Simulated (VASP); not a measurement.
# NaI in VASP: further runs

Runs on NaI. Level: PBE. Tasks: single point.

All numbers are computed with VASP 6.6.1; they aren't measurements. Logs are shortened: lines on timing, memory, paths and dates and some standing lists are left out, and cuts for length are marked.

**1. The cell of the first run**

The structure is cubic, space group Fm-3m (No. 225). Conventional cell: a = 5.451 Å, b = 5.451 Å, c = 5.451 Å, α = 90.00°, β = 90.00°, γ = 90.00°. Within 3.6 Å of Na (site symmetry m-3m) lie 6 I at 2.73 Å. Within 3.6 Å of I (site symmetry m-3m) lie 6 Na at 2.73 Å.

**2. Single point, PBE**

The input, INCAR:

```
PREC = Accurate
ENCUT = 500
EDIFF = 1E-6
ISMEAR = 0
SIGMA = 0.01
LREAL = F
LASPH = T
NELM = 120
ALGO = Normal
ISIF = 2
LWAVE = F
LCHARG = F
GGA = PE
NBANDS = 14
GGA_COMPAT = F
```

The input, KPOINTS:

```
regular mesh
0
Gamma
  4 4 4
```

The input, POSCAR:

```
NaI
1.0
    0.0000000000      2.7253065100      2.7253065100
    2.7253065100      0.0000000000      2.7253065100
    2.7253065100      2.7253065100      0.0000000000
Na I
1 1
Direct
    0.0000000000      0.0000000000      0.0000000000
    0.5000000000      0.5000000000      0.5000000000
```

Potentials or basis: VASP PAW PBE potentials, release 64 (Na_pv, I).

Started as:

```
$ cat potpaw_PBE.64/Na_pv/POTCAR potpaw_PBE.64/I/POTCAR > POTCAR
$ mpirun -np 1 vasp_std > vasp.out
```

OUTCAR:

```text
PREC = Accurate
   ENCUT = 500
   EDIFF = 1E-6
   ISMEAR = 0
   LREAL = F
   LASPH = T
   NELM = 120
   ISIF = 2
   GGA = PE

 ion  position               nearest neighbor table
   1  0.000  0.000  0.000-   2 2.73   2 2.73   2 2.73   2 2.73   2 2.73   2 2.73
   2  0.500  0.500  0.500-   1 2.73   1 2.73   1 2.73   1 2.73   1 2.73   1 2.73

  LATTYP: Found a face centered cubic cell.
 ALAT       =     5.4506130200

  Lattice vectors:

 A1 = (   0.0000000000,   2.7253065100,   2.7253065100)
 A2 = (   2.7253065100,   0.0000000000,   2.7253065100)
 A3 = (   2.7253065100,   2.7253065100,   0.0000000000)

Analysis of symmetry for initial positions (statically):
=====================================================================
 Subroutine PRICEL returns:
 Original cell was already a primitive cell.

 Routine SETGRP: Setting up the symmetry group for a
 face centered cubic supercell.

 Subroutine GETGRP returns: Found 48 space group operations
 (whereof 48 operations were pure point group operations)
 out of a pool of 48 trial point group operations.

The static configuration has the point symmetry O_h .

Analysis of symmetry for dynamics (positions and initial velocities):
=====================================================================
 Subroutine PRICEL returns:
 Original cell was already a primitive cell.

 Routine SETGRP: Setting up the symmetry group for a
 face centered cubic supercell.

 Subroutine GETGRP returns: Found 48 space group operations
 (whereof 48 operations were pure point group operations)
 out of a pool of 48 trial point group operations.

The dynamic configuration has the point symmetry O_h .

 Subroutine INISYM returns: Found 48 space group operations
 (whereof 48 operations are pure point group operations),
 and found     1 'primitive' translations

----------------------------------------------------------------------------------------

                                     Primitive cell

  volume of cell :      40.4833

  direct lattice vectors                    reciprocal lattice vectors
     0.000000000  2.725306510  2.725306510    -0.183465602  0.183465602  0.183465602
     2.725306510  0.000000000  2.725306510     0.183465602 -0.183465602  0.183465602
     2.725306510  2.725306510  0.000000000     0.183465602  0.183465602 -0.183465602

  length of vectors
     3.854165428  3.854165428  3.854165428     0.317771744  0.317771744  0.317771744

  position of ions in fractional coordinates (direct lattice)
     0.000000000  0.000000000  0.000000000
     0.500000000  0.500000000  0.500000000

  ion indices of the primitive-cell ions
   primitive index   ion index
                 1           1
                 2           2

----------------------------------------------------------------------------------------

 KPOINTS: regular mesh

Automatic generation of k-mesh.
 Grid dimensions read from file:
 generate k-points for:    4    4    4

 Generating k-lattice:

  Cartesian coordinates                     Fractional coordinates (reciprocal lattice)
    -0.045866401  0.045866401  0.045866401     0.250000000  0.000000000  0.000000000
     0.045866401 -0.045866401  0.045866401     0.000000000  0.250000000  0.000000000
     0.045866401  0.045866401 -0.045866401     0.000000000  0.000000000  0.250000000

  Length of vectors
     0.079442936  0.079442936  0.079442936

  Shift w.r.t. Gamma in fractional coordinates (k-lattice)
     0.000000000  0.000000000  0.000000000

 Subroutine IBZKPT returns following result:
 ===========================================

 Found      8 irreducible k-points:

 Following reciprocal coordinates:
            Coordinates               Weight
  0.000000  0.000000  0.000000      1.000000
  0.250000  0.000000  0.000000      8.000000
  0.500000  0.000000  0.000000      4.000000
  0.250000  0.250000  0.000000      6.000000
  0.500000  0.250000  0.000000     24.000000
 -0.250000  0.250000  0.000000     12.000000
  0.500000  0.500000  0.000000      3.000000
 -0.250000  0.500000  0.250000      6.000000
   k-points           NKPTS =      8   k-points in BZ     NKDIM =      8   number of bands    NBANDS=     14
   number of dos      NEDOS =    301   number of ions     NIONS =      2
   total plane-waves  NPLWV =  21952
   dimension x,y,z NGX =    28 NGY =   28 NGZ =   28
   dimension x,y,z NGXF=    56 NGYF=   56 NGZF=   56
   ions per type =               1   1
   NGX,Y,Z   is equivalent  to a cutoff of  12.08, 12.08, 12.08 a.u.
   NGXF,Y,Z  is equivalent  to a cutoff of  24.16, 24.16, 24.16 a.u.
 SYSTEM =  unknown system
   PREC   = accura    normal or accurate (medium, high low for compatibility)
   ISTART =      0    job   : 0-new  1-cont  2-samecut
   ICHARG =      2    charge: 1-file 2-atom 10-const
   ISPIN  =      1    spin polarized calculation?
   LNONCOLLINEAR =      F non collinear calculations
   LSORBIT =      F    spin-orbit coupling
   LASPH  =      T    aspherical Exc in radial PAW
[... 26 lines left out ...]
   LORBIT       =      0    0 simple, 1 ext, 2 COOP (PROOUT), +10 PAW based schemes
   GGA     = PE    functional components
   LHFCALC =     F    Hartree Fock is set to
   AEXX    =    0.0000 exact exchange contribution
   IVDW    =     0    specifies the selected vdW correction
   LEPSILON=     F    determine dielectric tensor
   LRPA    =     F    only Hartree local field effects (RPA)
 non-spin polarized calculation
 Gauss-broadening in eV      SIGMA  =   0.01
  energy-cutoff  :      500.00
  volume of cell :       40.48
 maximum number of plane-waves:      1056
   NGX = 13   NGY = 13   NGZ = 13

 number of electron      14.0000001 magnetization

 Free energy of the ion-electron system (eV)
  ---------------------------------------------------
  ext. energy  EPLUGINS =         0.00000000
  ---------------------------------------------------
  free energy    TOTEN  =        -3.74479828 eV

  energy without entropy =       -3.74479828  energy(sigma->0) =       -3.74479828

 E-fermi :   5.9566     XC(G=0):  -9.9678

 val. band max:        5.9037620486   @ k =   0.0000   0.0000   0.0000
 cond. band min:       9.7731099364   @ k =   0.5000   0.5000   0.0000
 fundamental gap:      3.8693478877
 Fermi energy:         5.9566432198

 k-point     1 :       0.0000    0.0000    0.0000
  band No.  band energies     occupation
      1     -16.8431      2.00000
      2     -16.8431      2.00000
      3     -16.8431      2.00000
      4      -7.3926      2.00000
      5       5.9038      2.00000
      6       5.9038      2.00000
      7       5.9038      2.00000
      8      11.7868      0.00000
      9      13.3318      0.00000
     10      13.3318      0.00000
     11      13.3318      0.00000
     12      15.9660      0.00000
     13      16.2542      0.00000
     14      16.2542      0.00000

 k-point     2 :       0.2500    0.0000    0.0000
  band No.  band energies     occupation
      1     -16.8772      2.00000
      2     -16.8435      2.00000
      3     -16.8435      2.00000
      4      -6.8284      2.00000
      5       3.1241      2.00000
      6       5.4383      2.00000
      7       5.4383      2.00000
      8      11.4783      0.00000
      9      13.8993      0.00000
     10      13.8993      0.00000
     11      15.3633      0.00000
     12      16.0889      0.00000
     13      16.0889      0.00000
     14      17.8987      0.00000

 k-point     3 :       0.5000    0.0000    0.0000
  band No.  band energies     occupation
      1     -16.9101      2.00000
      2     -16.8439      2.00000
      3     -16.8439      2.00000
      4      -6.1025      2.00000
      5       1.0729      2.00000
      6       5.0507      2.00000
      7       5.0507      2.00000
      8      10.8581      0.00000
      9      13.4881      0.00000
     10      13.4881      0.00000
     11      16.6085      0.00000
     12      19.7942      0.00000
     13      19.8731      0.00000
     14      19.8731      0.00000
[... 52 lines left out ...]
 k-point     7 :       0.5000    0.5000    0.0000
  band No.  band energies     occupation
      1     -16.8872      2.00000
      2     -16.8605      2.00000
      3     -16.8605      2.00000
      4      -5.8714      2.00000
      5       1.5843      2.00000
      6       4.1057      2.00000
      7       4.1057      2.00000
      8       9.7731      0.00000
      9      10.5591      0.00000
     10      19.1317      0.00000
     11      19.5535      0.00000
     12      20.5186      0.00000
     13      20.5186      0.00000
     14      21.4721      0.00000

 k-point     8 :      -0.2500    0.5000    0.2500
  band No.  band energies     occupation
      1     -16.8736      2.00000
      2     -16.8736      2.00000
      3     -16.8638      2.00000
      4      -5.7994      2.00000
      5       2.5337      2.00000
      6       2.5337      2.00000
      7       3.5865      2.00000
      8      12.8979      0.00000
      9      13.5969      0.00000
     10      13.5969      0.00000
     11      14.9828      0.00000
     12      20.9460      0.00000
     13      20.9460      0.00000
     14      21.6781      0.00000

------------------------ aborting loop because EDIFF is reached ----------------------------------------

  FORCE on cell =-STRESS in cart. coord.  units (eV):
  Direction    XX          YY          ZZ          XY          YZ          ZX
  --------------------------------------------------------------------------------------
  -------------------------------------------------------------------------------------
  Total        7.5644471      7.5644471      7.5644471      0.0000000      0.0000000      0.0000000
  in kB      299.3723720    299.3723720    299.3723720      0.0000000      0.0000000      0.0000000
  external PRESSURE =     299.3723720 kB  Pullay stress =       0.0000000 kB

 VOLUME and BASIS-vectors are now :
 -----------------------------------------------------------------------------
  energy-cutoff  :      500.00
  volume of cell :       40.48
      direct lattice vectors                 reciprocal lattice vectors
     0.000000000  2.725306510  2.725306510    -0.183465602  0.183465602  0.183465602
     2.725306510  0.000000000  2.725306510     0.183465602 -0.183465602  0.183465602
     2.725306510  2.725306510  0.000000000     0.183465602  0.183465602 -0.183465602

 POSITION                                       TOTAL-FORCE (eV/Angst)
 -----------------------------------------------------------------------------------
      0.00000      0.00000      0.00000         0.000000      0.000000      0.000000
      2.72531      2.72531      2.72531        -0.000000      0.000000     -0.000000
 -----------------------------------------------------------------------------------
    total drift:                                0.000000      0.000000      0.000000

  FREE ENERGIE OF THE ION-ELECTRON SYSTEM (eV)
  ---------------------------------------------------
  free  energy   TOTEN  =        -3.7447982848 eV

  energy  without entropy=       -3.7447982848  energy(sigma->0) =       -3.74479828
```

Wall time 5.8 s (1 thread of Intel Xeon Platinum 8488C (Sapphire Rapids), shared host); peak memory 0.15 GiB.

What came out:

- Free energy: -3.7448 eV
- Pressure: 29.9 GPa
- Band gap on the k mesh: 3.87 eV, indirect (least direct gap 5.67 eV)

Levels at points of the mesh, in eV from the valence-band top:
```csv
k point,band 4,band 5,band 6,band 7,band 8,band 9,band 10,band 11
"(0.00, 0.00, 0.00)",-13.30,0.00,0.00,0.00,5.88,7.43,7.43,7.43
"(0.50, 0.00, 0.00)",-12.01,-4.83,-0.85,-0.85,4.95,7.58,7.58,10.70
"(0.50, 0.50, 0.00)",-11.78,-4.32,-1.80,-1.80,3.87,4.66,13.23,13.65
```

Caveat: the k points lie up to 0.50 Å⁻¹ apart; spin-orbit coupling is left out, which moves the levels of the heavy elements. Expect the measured gap to be larger: semilocal functionals such as PBE lack the derivative discontinuity.

**3. Single point, PBE**

This run uses another cell than the first one, of 21.53 Å³/atom, 1.064 times its volume.

The input, INCAR:

```
SYSTEM = NaI
PREC     = Accurate       ! precision mode
ENCUT    = 500            ! plane-wave cutoff, eV
EDIFF    = 1E-6           ! SCF threshold, eV
ISMEAR   = 0              ! smearing method
SIGMA    = 0.01           ! smearing width, eV
LREAL    = .False.        ! projectors in reciprocal space
LASPH    = .True.         ! aspherical terms in the spheres
NELM     = 120            ! most SCF steps
ALGO     = Normal         ! electronic algorithm
ISIF     = 2              ! what is computed and relaxed
LWAVE    = .False.        ! write WAVECAR
LCHARG   = .False.        ! write CHGCAR
GGA      = PE             ! functional
NBANDS   = 14             ! bands
GGA_COMPAT= .False.
```

The input, KPOINTS:

```
Automatic mesh
0
Gamma
  4 4 4
  0 0 0
```

The input, POSCAR:

```
NaI
1.0
    0.0000000000      2.7821000000      2.7821000000
    2.7821000000      0.0000000000      2.7821000000
    2.7821000000      2.7821000000      0.0000000000
Na I
1 1
Direct
    0.0000000000      0.0000000000      0.0000000000
    0.5000000000      0.5000000000      0.5000000000
```

Potentials or basis: VASP PAW PBE potentials, release 64 (Na_pv, I).

Started as:

```
$ cat potpaw_PBE.64/Na_pv/POTCAR potpaw_PBE.64/I/POTCAR > POTCAR
$ mpirun -np 1 vasp_std > vasp.out
```

Run time: 7.5 s. Hardware: 1 thread of Intel Xeon Platinum 8488C (Sapphire Rapids), shared host; peak memory 0.16 GiB.

Results (log left out):

```yaml
Free_energy: -4.1688 eV
Pressure: 23.0 GPa
Band_gap_on_the_k_mesh: 4.17 eV, indirect (least direct gap 5.50 eV)
```

Levels at points of the mesh, in eV from the valence-band top:
```
           k point  band 4  band 5  band 6  band 7  band 8  band 9  band 10  band 11
(0.00, 0.00, 0.00)  -12.90    0.00    0.00    0.00    5.50    7.55     7.55     7.55
(0.50, 0.00, 0.00)  -11.79   -4.41   -0.75   -0.75    5.00    7.60     7.60    10.70
(0.50, 0.50, 0.00)  -11.58   -3.94   -1.63   -1.63    4.17    4.66    13.03    13.16
```

Caveat: the k points lie up to 0.49 Å⁻¹ apart; spin-orbit coupling is left out, which moves the levels of the heavy elements. A k mesh can miss the band edges.

**4. Single point, PBE**

This run uses another cell than the first one, of 21.53 Å³/atom, 1.064 times its volume.

The input, INCAR:

```
  ALGO = Normal
  EDIFF = 1E-6
  ENCUT = 500
  GGA = PE
  GGA_COMPAT = False
  ISIF = 2
  ISMEAR = 0
  LASPH = True
  LCHARG = False
  LREAL = False
  LWAVE = False
  NBANDS = 14
  NELM = 120
  PREC = Accurate
  SIGMA = 0.01
```

The input, KPOINTS:

```
k-points
0
Gamma
  4 4 4
```

POSCAR is that of step 3.

Started as:

```
$ cat potpaw_PBE.64/Na_pv/POTCAR potpaw_PBE.64/I/POTCAR > POTCAR
$ mpirun -np 1 vasp_std > vasp.out
```

Run time: 8.7 s. Hardware: 1 thread of Intel Xeon Platinum 8488C (Sapphire Rapids), shared host; peak memory 0.16 GiB.

It converged, with:

```
Free energy            : -4.1688 eV
Pressure               : 23.0 GPa
Band gap on the k mesh : 4.17 eV, indirect (least direct gap 5.50 eV)
```

Levels at points of the mesh, in eV from the valence-band top:
| k point | band 4 | band 5 | band 6 | band 7 | band 8 | band 9 | band 10 | band 11 |
| --- | --- | --- | --- | --- | --- | --- | --- | --- |
| (0.00, 0.00, 0.00) | -12.90 | 0.00 | 0.00 | 0.00 | 5.50 | 7.55 | 7.55 | 7.55 |
| (0.50, 0.00, 0.00) | -11.79 | -4.41 | -0.75 | -0.75 | 5.00 | 7.60 | 7.60 | 10.70 |
| (0.50, 0.50, 0.00) | -11.58 | -3.94 | -1.63 | -1.63 | 4.17 | 4.66 | 13.03 | 13.16 |

Caveat: the k points lie up to 0.49 Å⁻¹ apart; spin-orbit coupling is left out, which moves the levels of the heavy elements.

**5. Single point, PBE**

This run uses another cell than the first one, of 22.83 Å³/atom, 1.128 times its volume.

The input, INCAR:

```
SYSTEM = NaI
PREC = Accurate ; ENCUT = 500
EDIFF = 1E-6 ; ISMEAR = 0
SIGMA = 0.01 ; LREAL = .False.
LASPH = .True. ; NELM = 120
ALGO = Normal ; ISIF = 2
LWAVE = .False. ; LCHARG = .False.
GGA = PE ; NBANDS = 14
GGA_COMPAT = .False.
```

The input, KPOINTS:

```
Automatic mesh
0
Gamma
  4 4 4
  0 0 0
```

The input, POSCAR:

```
NaI
1.0
    0.0000000000      2.8366648300      2.8366648300
    2.8366648300      0.0000000000      2.8366648300
    2.8366648300      2.8366648300      0.0000000000
Na I
1 1
Direct
    0.0000000000      0.0000000000      0.0000000000
    0.5000000000      0.5000000000      0.5000000000
```

Started as:

```
$ cat potpaw_PBE.64/Na_pv/POTCAR potpaw_PBE.64/I/POTCAR > POTCAR
$ mpirun -np 1 vasp_std > vasp.out
```

Run time: 7.8 s. Hardware: 1 thread of Intel Xeon Platinum 8488C (Sapphire Rapids), shared host; peak memory 0.16 GiB.

Results (log left out):

* Free energy: -4.4941 eV
* Pressure: 17.6 GPa
* Band gap on the k mesh: 4.42 eV, indirect (least direct gap 5.17 eV)

Levels at points of the mesh, in eV from the valence-band top:
```csv
k point,band 4,band 5,band 6,band 7,band 8,band 9,band 10,band 11
"(0.00, 0.00, 0.00)",-12.56,0.00,0.00,0.00,5.17,7.65,7.65,7.65
"(0.50, 0.00, 0.00)",-11.60,-4.05,-0.66,-0.66,5.04,7.61,7.61,10.66
"(0.50, 0.50, 0.00)",-11.41,-3.61,-1.48,-1.48,4.42,4.65,12.71,12.85
```

Caveat: the k points lie up to 0.48 Å⁻¹ apart; spin-orbit coupling is left out, which moves the levels of the heavy elements.

**6. Single point, PBE**

This run uses another cell than the first one, of 22.83 Å³/atom, 1.128 times its volume.

The input, INCAR:

```
PREC = Accurate ; ENCUT = 500
EDIFF = 1E-6 ; ISMEAR = 0
SIGMA = 0.01 ; LREAL = F
LASPH = T ; NELM = 120
ALGO = Normal ; ISIF = 2
LWAVE = F ; LCHARG = F
GGA = PE ; NBANDS = 14
GGA_COMPAT = F
```

The input, KPOINTS:

```
Automatic mesh
0
Gamma
  1 1 1
  0.5 0.5 0.5
```

POSCAR, as its differences from that of step 5:

```diff
@@ -9,2 +9,2 @@
     0.0000000000      0.0000000000      0.0000000000
-    0.5000000000      0.5000000000      0.5000000000
+    0.5250000000      0.5000000000      0.4850000000
```

Potentials or basis: VASP PAW PBE potentials, release 64 (Na_pv, I).

Started as:

```
$ cat potpaw_PBE.64/Na_pv/POTCAR potpaw_PBE.64/I/POTCAR > POTCAR
$ mpirun -np 1 vasp_std > vasp.out
```

Run time: 6 s. Hardware: 1 thread of AMD EPYC 7R13, shared host; peak memory 0.13 GiB.

The run converged. Its results:

```
Free energy            : -3.8830 eV
Pressure               : 21.6 GPa
Largest force          : 0.447 eV/Å
Band gap on the k mesh : 5.64 eV, direct
```

Forces in eV/Å, atoms in the order of the input:
```
Na  -0.216  0.143  0.364
I    0.216 -0.143 -0.364
```

Stress tensor (GPa, compression positive):
```
21.58  0.04  0.09
 0.04 21.50 -0.06
 0.09 -0.06 21.86
```

Levels at points of the mesh, in eV from the valence-band top:
| k point | band 4 | band 5 | band 6 | band 7 | band 8 | band 9 | band 10 | band 11 |
| --- | --- | --- | --- | --- | --- | --- | --- | --- |
| (0.50, 0.50, 0.50) | -10.88 | -3.44 | 0.00 | 0.00 | 5.65 | 8.14 | 8.14 | 11.19 |
| (0.50, 0.00, 0.00) | -10.88 | -3.44 | -0.01 | -0.01 | 5.65 | 8.14 | 8.14 | 11.20 |
| (0.00, 0.00, 0.50) | -10.88 | -3.44 | -0.01 | 0.00 | 5.65 | 8.14 | 8.14 | 11.19 |
| (0.00, 0.50, 0.00) | -10.88 | -3.44 | 0.00 | 0.00 | 5.64 | 8.14 | 8.14 | 11.18 |

Caveat: the k points lie up to 1.92 Å⁻¹ apart; spin-orbit coupling is left out, which moves the levels of the heavy elements. A k mesh can miss the band edges.

**7. Summary**

```tsv
cell	k mesh	gap on the mesh (eV)	pressure (GPa)
a = 3.854 Å, angles 60.0°, 2 atoms	4 × 4 × 4	3.87	29.9
a = 3.934 Å, angles 60.0°, 2 atoms	4 × 4 × 4	4.17	23.0
a = 4.012 Å, angles 60.0°, 2 atoms	4 × 4 × 4	4.42	17.6
a = 4.012 Å, angles 60.0°, 2 atoms	1 × 1 × 1, shifted	5.64	21.6
```

Alike in all rows: task single point; level PBE; potentials or basis VASP PAW PBE potentials, release 64 (Na_pv, I); no spin polarisation; cutoff (eV) 500; smearing gaussian 0.01 eV.

Caveats: all runs use coarse meshes; spin-orbit coupling is left out, which moves the levels of the heavy elements.

Total energies depend on the potentials used, so only differences within one code and one set of settings carry meaning.
